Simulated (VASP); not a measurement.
Set up this calculation in VASP 6.6.1, as the native input.

| Property | Result |
| --- | --- |
| Task | relaxation of cell and atoms |
| Functional | PBE |
| Dispersion | D3(BJ) |
| Potentials or basis | VASP PAW PBE potentials, release 64 (B, N) |
| Cutoff | 600 eV |
| k mesh | 12 × 12 × 12 |
| Occupations | gaussian, width 0.01 eV |
| Spin | no spin polarisation |
| Target pressure | 2 GPa |
| Dipole correction | no |
| Further INCAR settings | ALGO = Normal; EDIFF = 1e-06; IBRION = 2; EDIFFG = -0.001; NSW = 80; ISIF = 3 |

The structure of BN lies in POSCAR:

```
BN
1.0
    2.4950430224      0.0021921667     -0.2351082320
   -1.2383183138      2.1660608110      0.2350929314
   -0.9368797319     -0.9052854162      3.3513133621
B N
1 1
Direct
    0.9910387841      0.9914237065     -0.0061515094
    0.6571102159      0.3244602935      0.9929565094
```

One way to write it, as run:

INCAR

```
PREC = Accurate
ENCUT = 600
EDIFF = 1E-6
ISMEAR = 0
SIGMA = 0.01
LREAL = False
LASPH = True
NELM = 60
ALGO = Normal
ISIF = 3
LWAVE = False
LCHARG = False
GGA = PE
IVDW = 12
IBRION = 2
NSW = 80
EDIFFG = -0.001
PSTRESS = 20.0
```

KPOINTS

```
Automatic mesh
0
Gamma
  12 12 12
```

Potentials or basis: VASP PAW PBE potentials, release 64 (B, N).

Run with:

```console
$ cat potpaw_PBE.64/B/POTCAR potpaw_PBE.64/N/POTCAR > POTCAR
$ mpirun -np 1 vasp_std > vasp.out
```

It gave:

- Relaxed volume: 8.44 Å³/atom
- Relaxed cell: a = 2.501 Å, b = 2.501 Å, c = 3.432 Å, α = 90.06°, β = 111.31°, γ = 120.00°
- Space group after relaxing (to 0.1 Å): R3m (No. 160)
- Energy change on relaxing (the run minimises the enthalpy): +2.4 meV/atom
- Ionic steps: 16
- Pressure after relaxing: 2.0 GPa
- Band gap on the k mesh: 4.06 eV (least direct gap 4.73 eV)
- Dispersion energy per atom: -0.153 eV

Caveat: the cell is relaxed towards a set pressure, so the run minimises the enthalpy, not the energy.

It took 10 min on 1 thread of Intel(R) Xeon(R) Platinum 8259CL CPU @ 2.50GHz (Skylake/Cascade Lake), with other jobs on the host, peak memory 0.21 GiB.
